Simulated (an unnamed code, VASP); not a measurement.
## One calculation of PbSe, two programs

```
Pb Se
1.0
     0.00000    3.53069    3.53069
     3.53069    0.00000    3.53069
     3.53069    3.53069    0.00000
Pb Se
1 1
Direct
  0.00000 0.00000 0.00000
  0.25000 0.25000 0.25000
```

Change from the starting cell: hydrostatic strain +3.1%.

Alike in both runs: task single point; functional r2SCAN; k mesh 6 × 6 × 6; no spin polarisation.

```csv
,VASP,unnamed code
version,VASP 6.6.1,unnamed code
potentials or method,"VASP PAW PBE potentials, release 64 (Pb_d, Se)","plane waves, PAW"
plane-wave cutoff (eV),550,500
occupations,"gaussian, width 0.01 eV",fixed
valence electrons in the cell,20,30
```

```csv
,VASP,unnamed code,unnamed code less VASP
gap on the k mesh at the Fermi level (eV),1.11,1.11,+0.001
pressure (GPa),-2.6,-2.6,0.00
```

VASP's potentials were made for PBE, not for r2SCAN. VASP's potentials hold 20 valence electrons a cell and the unnamed code's 30, so a difference there can come from the potentials and not from the codes.

Spin-orbit coupling is off throughout.
